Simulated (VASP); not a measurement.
Here is a VASP 6.6.1 calculation.

INCAR

```
PREC = Accurate ; ENCUT = 520
EDIFF = 1E-6 ; ISMEAR = 0
SIGMA = 0.1 ; LREAL = False
LASPH = True ; NELM = 60
ALGO = Fast ; ISIF = 2
LWAVE = False ; LCHARG = False
GGA = PE ; NBANDS = 10
```

KPOINTS

```
Automatic mesh
0
Gamma
  12 12 12
```

POSCAR

```
Mg
1.0
   -2.1889495908      2.1889495908      4.3776629335
    2.1889495908     -2.1889495908      4.3776629335
    2.1889495908      2.1889495908     -4.3776629335
Mg
3
Direct
    0.5000000000      0.5000000000      0.0000000000
    0.2500000000      0.7500000000      0.5000000000
    0.7500000000      0.2500000000      0.5000000000
```

Potentials or basis: VASP PAW PBE potentials, release 64 (Mg).

Launch:

```console
$ cat potpaw_PBE.64/Mg/POTCAR > POTCAR
$ mpirun -np 1 vasp_std > vasp.out
```

Task: Predict the band gap on the k mesh.

Result: Zero (bands 3 and 4 overlap by 3.56 eV).

Task: Predict the pressure.

Result: -0.1 GPa.

Caveat: the cell differs from its parent crystal (atoms taken out, then relaxed in part).

Run time: the PBE single point behind this (3 atoms in its input) took 65 s (wall time) on one MPI rank of Intel Xeon Platinum 8559C (Emerald Rapids). The host was shared, so the time is rough.
